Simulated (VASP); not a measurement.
# ZrS2 in VASP: single point with PBE+D3(BJ)

Aim: the single point of ZrS2 with PBE+D3(BJ).

All numbers are computed with VASP 6.6.1; they aren't measurements. Logs are shortened: lines on timing, memory, paths and dates and some standing lists are left out, and cuts for length are marked.

## (1) The cell of the first run

The cell holds a slab with vacuum, 6 atoms: a = 3.630 Å, b = 3.630 Å, c = 26.766 Å, α = 90.00°, β = 90.00°, γ = 120.00°.

## (2) Single point, PBE+D3(BJ)

Contents of INCAR:

```
ALGO = Normal
DIPOL = 0.5 0.5 0.500
EDIFF = 1E-6
ENCUT = 400
GGA = PE
GGA_COMPAT = False
IDIPOL = 3
ISIF = 2
ISMEAR = 0
IVDW = 12
LASPH = True
LCHARG = False
LDIPOL = True
LREAL = False
LWAVE = False
NBANDS = 33
NELM = 120
NELMDL = -8
PREC = Accurate
SIGMA = 0.05
```

Contents of KPOINTS:

```
k-points
0
Gamma
  9 9 1
```

Contents of POSCAR:

```
ZrS2
1.0
    3.6299990375      0.0000000000      0.0000000000
   -1.8149995187      3.1436713822      0.0000000000
    0.0000000000      0.0000000000     26.7656400374
S Zr
4 2
Direct
    0.6666666667      0.3333333333      0.3374096177
    0.3333333333      0.6666666667      0.4467236707
    0.6666666667      0.3333333333      0.5532764380
    0.3333333333      0.6666666667      0.6625901972
    0.0000000000      0.0000000000      0.3920880175
    0.0000000000      0.0000000000      0.6079120589
```

Potentials or basis: VASP PAW PBE potentials, release 64 (S, Zr_sv).

Run with:

```console
$ cat potpaw_PBE.64/S/POTCAR potpaw_PBE.64/Zr_sv/POTCAR > POTCAR
$ mpirun -np 1 vasp_std > vasp.out
```

OUTCAR:

```text
EDIFF = 1E-6
   ENCUT = 400
   GGA = PE
   ISIF = 2
   ISMEAR = 0
   IVDW = 12
   LASPH = True
   LREAL = False
   NELM = 120
   NELMDL = -8
   PREC = Accurate
 IVDW          = 12

 ion  position               nearest neighbor table
   1  0.667  0.333  0.337-   5 2.56   5 2.56   5 2.56
   2  0.333  0.667  0.447-   5 2.56   5 2.56   5 2.56
   3  0.667  0.333  0.553-   6 2.56   6 2.56   6 2.56
   4  0.333  0.667  0.663-   6 2.56   6 2.56   6 2.56
   5  0.000  0.000  0.392-   2 2.56   2 2.56   2 2.56   1 2.56   1 2.56   1 2.56
   6  0.000  0.000  0.608-   3 2.56   3 2.56   3 2.56   4 2.56   4 2.56   4 2.56

  LATTYP: Found a hexagonal cell.
 ALAT       =     3.6299990375
 C/A-ratio  =     7.3734565108

  Lattice vectors:

 A1 = (   3.6299990375,   0.0000000000,   0.0000000000)
 A2 = (  -1.8149995187,   3.1436713822,   0.0000000000)
 A3 = (   0.0000000000,   0.0000000000,  26.7656400374)

Analysis of symmetry for initial positions (statically):
=====================================================================
 Subroutine PRICEL returns:
 Original cell was already a primitive cell.

 Routine SETGRP: Setting up the symmetry group for a
 hexagonal supercell.

 Subroutine GETGRP returns: Found 12 space group operations
 (whereof 12 operations were pure point group operations)
 out of a pool of 24 trial point group operations.

The static configuration has the point symmetry D_3d.

Analysis of symmetry for dynamics (positions and initial velocities):
=====================================================================
 Subroutine PRICEL returns:
 Original cell was already a primitive cell.

 Routine SETGRP: Setting up the symmetry group for a
 hexagonal supercell.

 Subroutine GETGRP returns: Found 12 space group operations
 (whereof 12 operations were pure point group operations)
 out of a pool of 24 trial point group operations.

The dynamic configuration has the point symmetry D_3d.

 Subroutine INISYM returns: Found 12 space group operations
 (whereof 12 operations are pure point group operations),
 and found     1 'primitive' translations

----------------------------------------------------------------------------------------

                                     Primitive cell

  volume of cell :     305.4367

  direct lattice vectors                    reciprocal lattice vectors
     3.629999038  0.000000000  0.000000000     0.275482167  0.159049703  0.000000000
    -1.814999519  3.143671382  0.000000000     0.000000000  0.318099406  0.000000000
     0.000000000  0.000000000 26.765640037     0.000000000  0.000000000  0.037361333

  length of vectors
     3.629999038  3.629999037 26.765640037     0.318099406  0.318099406  0.037361333

  position of ions in fractional coordinates (direct lattice)
     0.666666667  0.333333333  0.337409618
     0.333333333  0.666666667  0.446723671
     0.666666667  0.333333333  0.553276438
     0.333333333  0.666666667  0.662590197
     0.000000000  0.000000000  0.392088018
     0.000000000  0.000000000  0.607912059

  ion indices of the primitive-cell ions
   primitive index   ion index
                 1           1
                 2           2
                 3           3
                 4           4
                 5           5
                 6           6

----------------------------------------------------------------------------------------

 KPOINTS: k-points

Automatic generation of k-mesh.
 Grid dimensions read from file:
 generate k-points for:    9    9    1

 Generating k-lattice:

  Cartesian coordinates                     Fractional coordinates (reciprocal lattice)
     0.030609130  0.017672189  0.000000000     0.111111111  0.000000000  0.000000000
     0.000000000  0.035344378  0.000000000     0.000000000  0.111111111  0.000000000
     0.000000000  0.000000000  0.037361333     0.000000000  0.000000000  1.000000000

  Length of vectors
     0.035344378  0.035344378  0.037361333

  Shift w.r.t. Gamma in fractional coordinates (k-lattice)
     0.000000000  0.000000000  0.000000000

 Subroutine IBZKPT returns following result:
 ===========================================

 Found     12 irreducible k-points:

 Following reciprocal coordinates:
            Coordinates               Weight
  0.000000  0.000000  0.000000      1.000000
  0.111111  0.000000  0.000000      6.000000
  0.222222  0.000000  0.000000      6.000000
  0.333333  0.000000  0.000000      6.000000
  0.444444  0.000000  0.000000      6.000000
  0.111111  0.111111  0.000000      6.000000
  0.222222  0.111111  0.000000     12.000000
  0.333333  0.111111  0.000000     12.000000
  0.444444  0.111111  0.000000      6.000000
  0.222222  0.222222  0.000000      6.000000
  0.333333  0.222222  0.000000     12.000000
  0.333333  0.333333  0.000000      2.000000
   k-points           NKPTS =     12   k-points in BZ     NKDIM =     12   number of bands    NBANDS=     33
   number of dos      NEDOS =    301   number of ions     NIONS =      6
   total plane-waves  NPLWV = 103680
   dimension x,y,z NGX =    24 NGY =   24 NGZ =  180
   dimension x,y,z NGXF=    48 NGYF=   48 NGZF=  360
   ions per type =               4   2
   NGX,Y,Z   is equivalent  to a cutoff of  10.99, 10.99, 11.18 a.u.
   NGXF,Y,Z  is equivalent  to a cutoff of  21.98, 21.98, 22.36 a.u.
 SYSTEM =  unknown system
   PREC   = accura    normal or accurate (medium, high low for compatibility)
   ISTART =      0    job   : 0-new  1-cont  2-samecut
   ICHARG =      2    charge: 1-file 2-atom 10-const
   ISPIN  =      1    spin polarized calculation?
   LNONCOLLINEAR =      F non collinear calculations
   LSORBIT =      F    spin-orbit coupling
   LASPH  =      T    aspherical Exc in radial PAW
   ENCUT  =  400.0 eV  29.40 Ry    5.42 a.u.   5.92  5.92 43.65*2*pi/ulx,y,z
   NELM   =    120;   NELMIN=  2; NELMDL= -8     # of ELM steps
   EDIFF  = 0.1E-05   stopping-criterion for ELM
   LREAL  =      F    real-space projection
   EDIFFG = 0.1E-04   stopping-criterion for IOM
   NSW    =      0    number of steps for IOM
   IBRION =     -1    ionic relax: 0-MD 1-quasi-New 2-CG
   NFREE  =      0    steps in history (QN), initial steepest desc. (CG)
   ISIF   =      2    stress and relaxation
   ISYM   =      2    0-nonsym 1-usesym 2-fastsym
   POTIM  = 0.5000    time-step for ionic-motion
   TEBEG  =    0.0;   TEEND  =   0.0 temperature during run
   PSTRESS=    0.0 pullay stress
   NELECT =      48.0000    total number of electrons
   NUPDOWN=      -1.0000    fix difference up-down
   EMIN   =  10.00;   EMAX   =-10.00  energy-range for DOS
   EFERMI =   0.00;   METHOD = LEGACY
   ISMEAR =     0;   SIGMA  =   0.05  broadening in eV -4-tet -1-fermi 0-gaus
   EFERMI_NEDOS =   21; number of points for ismear=-14 and -15
   IALGO  =     38    algorithm
   IMIX   =      4    mixing-type and parameters
     AMIX     =   0.40;   BMIX     =  1.00
     AMIX_MAG =   1.60;   BMIX_MAG =  1.00
  volume/ion in A,a.u.               =      50.91       343.53
  Fermi-wavevector in a.u.,A,eV,Ry     =   0.883449  1.669477 10.619104  0.780482
  Thomas-Fermi vector in A             =   2.004217
   LORBIT       =      0    0 simple, 1 ext, 2 COOP (PROOUT), +10 PAW based schemes
   GGA     = PE    functional components
   LHFCALC =     F    Hartree Fock is set to
   AEXX    =    0.0000 exact exchange contribution
   IVDW    =    12    specifies the selected vdW correction
   LEPSILON=     F    determine dielectric tensor
   LRPA    =     F    only Hartree local field effects (RPA)
 non-spin polarized calculation
 Gauss-broadening in eV      SIGMA  =   0.05
  energy-cutoff  :      400.00
  volume of cell :      305.44
 maximum number of plane-waves:      5580
 NGX is ok and might be reduce to    24

 dipolmoment           0.000000      0.000000      0.000000 electrons x Angstroem

 number of electron      48.0000011 magnetization

 dipolmoment           0.000000      0.000000     -0.000010 electrons x Angstroem

 Free energy of the ion-electron system (eV)
  ---------------------------------------------------
  ext. energy  EPLUGINS =         0.00000000
  ---------------------------------------------------
  free energy    TOTEN  =       -42.79000009 eV

  energy without entropy =      -42.79000009  energy(sigma->0) =      -42.79000009

 E-fermi :  -1.2690     XC(G=0):  -4.5969

 val. band max:       -1.4826868745   @ k =   0.0000   0.0000   0.0000
 cond. band min:      -0.4794463834   @ k =   0.4444   0.0000   0.0000
 fundamental gap:      1.0032404911
 Fermi energy:        -1.2690222747

 k-point     1 :       0.0000    0.0000    0.0000
  band No.  band energies     occupation
      1     -50.3371      2.00000
      2     -50.3366      2.00000
      3     -28.4144      2.00000
      4     -28.4137      2.00000
      5     -28.2474      2.00000
      6     -28.2474      2.00000
[... 25 lines left out ...]
     32       3.5829      0.00000
     33       3.8297      0.00000

 k-point     2 :       0.1111    0.0000    0.0000
  band No.  band energies     occupation
      1     -50.3345      2.00000
      2     -50.3341      2.00000
      3     -28.4067      2.00000
      4     -28.4061      2.00000
      5     -28.2822      2.00000
      6     -28.2818      2.00000
[... 25 lines left out ...]
     32       3.3019      0.00000
     33       3.5025      0.00000

 k-point     3 :       0.2222    0.0000    0.0000
  band No.  band energies     occupation
      1     -50.3281      2.00000
      2     -50.3276      2.00000
      3     -28.3887      2.00000
      4     -28.3882      2.00000
      5     -28.3679      2.00000
      6     -28.3674      2.00000
[... 25 lines left out ...]
     32       3.2599      0.00000
     33       3.4925      0.00000

 k-point     4 :       0.3333    0.0000    0.0000
  band No.  band energies     occupation
      1     -50.3207      2.00000
      2     -50.3202      2.00000
      3     -28.4668      2.00000
      4     -28.4663      2.00000
      5     -28.3645      2.00000
      6     -28.3640      2.00000
[... 25 lines left out ...]
     32       3.7130      0.00000
     33       4.0494      0.00000

 k-point     5 :       0.4444    0.0000    0.0000
  band No.  band energies     occupation
      1     -50.3159      2.00000
      2     -50.3154      2.00000
      3     -28.5286      2.00000
      4     -28.5282      2.00000
      5     -28.3501      2.00000
      6     -28.3496      2.00000
[... 25 lines left out ...]
     32       4.2374      0.00000
     33       4.5104      0.00000

 k-point     6 :       0.1111    0.1111    0.0000
  band No.  band energies     occupation
      1     -50.3300      2.00000
      2     -50.3296      2.00000
      3     -28.3934      2.00000
      4     -28.3928      2.00000
      5     -28.3399      2.00000
      6     -28.3395      2.00000
[... 25 lines left out ...]
     32       3.2934      0.00000
     33       3.3795      0.00000

 k-point     7 :       0.2222    0.1111    0.0000
  band No.  band energies     occupation
      1     -50.3231      2.00000
      2     -50.3227      2.00000
      3     -28.4247      2.00000
      4     -28.4243      2.00000
      5     -28.3726      2.00000
      6     -28.3720      2.00000
[... 25 lines left out ...]
     32       3.3231      0.00000
     33       3.5602      0.00000

 k-point     8 :       0.3333    0.1111    0.0000
  band No.  band energies     occupation
      1     -50.3170      2.00000
      2     -50.3166      2.00000
      3     -28.4973      2.00000
      4     -28.4968      2.00000
      5     -28.3542      2.00000
      6     -28.3537      2.00000
[... 25 lines left out ...]
     32       3.6315      0.00000
     33       4.3942      0.00000

 k-point     9 :       0.4444    0.1111    0.0000
  band No.  band energies     occupation
      1     -50.3146      2.00000
      2     -50.3141      2.00000
      3     -28.5255      2.00000
      4     -28.5251      2.00000
      5     -28.3465      2.00000
      6     -28.3460      2.00000
[... 25 lines left out ...]
     32       3.8637      0.00000
     33       4.5950      0.00000

 k-point    10 :       0.2222    0.2222    0.0000
  band No.  band energies     occupation
      1     -50.3175      2.00000
      2     -50.3170      2.00000
      3     -28.4699      2.00000
      4     -28.4694      2.00000
      5     -28.3588      2.00000
      6     -28.3583      2.00000
[... 25 lines left out ...]
     32       3.3004      0.00000
     33       4.2774      0.00000

 k-point    11 :       0.3333    0.2222    0.0000
  band No.  band energies     occupation
      1     -50.3138      2.00000
      2     -50.3133      2.00000
      3     -28.4910      2.00000
      4     -28.4905      2.00000
      5     -28.3817      2.00000
      6     -28.3813      2.00000
[... 25 lines left out ...]
     32       3.5562      0.00000
     33       4.4053      0.00000

 k-point    12 :       0.3333    0.3333    0.0000
  band No.  band energies     occupation
      1     -50.3125      2.00000
      2     -50.3120      2.00000
      3     -28.4467      2.00000
      4     -28.4464      2.00000
      5     -28.4462      2.00000
      6     -28.4459      2.00000
[... 25 lines left out ...]
     32       3.7529      0.00000
     33       4.1200      0.00000

------------------------ aborting loop because EDIFF is reached ----------------------------------------

 vacuum level on the upper side and lower side of the slab       (xc-potential included)        -0.233        -0.233

 Edisp (eV)   -1.81199

 E8    (eV) :    -0.7953

  FORCE on cell =-STRESS in cart. coord.  units (eV):
  Direction    XX          YY          ZZ          XY          YZ          ZX
  --------------------------------------------------------------------------------------
  -------------------------------------------------------------------------------------
  Total       0.47118     0.47118     0.06008     0.00000     0.00000    -0.00000
  in kB       2.47156     2.47156     0.31517     0.00000     0.00000    -0.00000
  external pressure =        1.75 kB  Pullay stress =        0.00 kB

 VOLUME and BASIS-vectors are now :
 -----------------------------------------------------------------------------
  energy-cutoff  :      400.00
  volume of cell :      305.44
      direct lattice vectors                 reciprocal lattice vectors
     3.629999038  0.000000000  0.000000000     0.275482167  0.159049703  0.000000000
    -1.814999519  3.143671382  0.000000000     0.000000000  0.318099406  0.000000000
     0.000000000  0.000000000 26.765640037     0.000000000  0.000000000  0.037361333

 POSITION                                       TOTAL-FORCE (eV/Angst)
 -----------------------------------------------------------------------------------
      1.81500      1.04789      9.03098        -0.000000      0.000000     -0.045239
     -0.00000      2.09578     11.95684         0.000000     -0.000000      0.041941
      1.81500      1.04789     14.80880        -0.000000      0.000000     -0.041941
     -0.00000      2.09578     17.73465        -0.000000     -0.000000      0.045239
      0.00000      0.00000     10.49449        -0.000000      0.000000      0.020221
      0.00000      0.00000     16.27116         0.000000     -0.000000     -0.020221
 -----------------------------------------------------------------------------------
    total drift:                               -0.000000      0.000000     -0.003837

  FREE ENERGIE OF THE ION-ELECTRON SYSTEM (eV)
  ---------------------------------------------------
  free  energy   TOTEN  =       -44.6019930246 eV

  energy  without entropy=      -44.6019930246  energy(sigma->0) =      -44.60199302

 vacuum level on the upper side and lower side of the slab         4.658         4.658
```

Wall time 2.9 min (1 thread of Intel Xeon 8481C, shared host); peak memory 0.34 GiB.

What came out:

* Free energy: -44.6020 eV
* Largest force: 0.045 eV/Å
* Band gap on the k mesh: 1.00 eV (least direct gap 1.65 eV)
* Dispersion energy per atom: -0.302 eV

Forces on the atoms (eV/Å):
```
S    0.000  0.000 -0.045
S    0.000  0.000  0.042
S    0.000  0.000 -0.042
S    0.000  0.000  0.045
Zr   0.000  0.000  0.020
Zr   0.000  0.000 -0.020
```
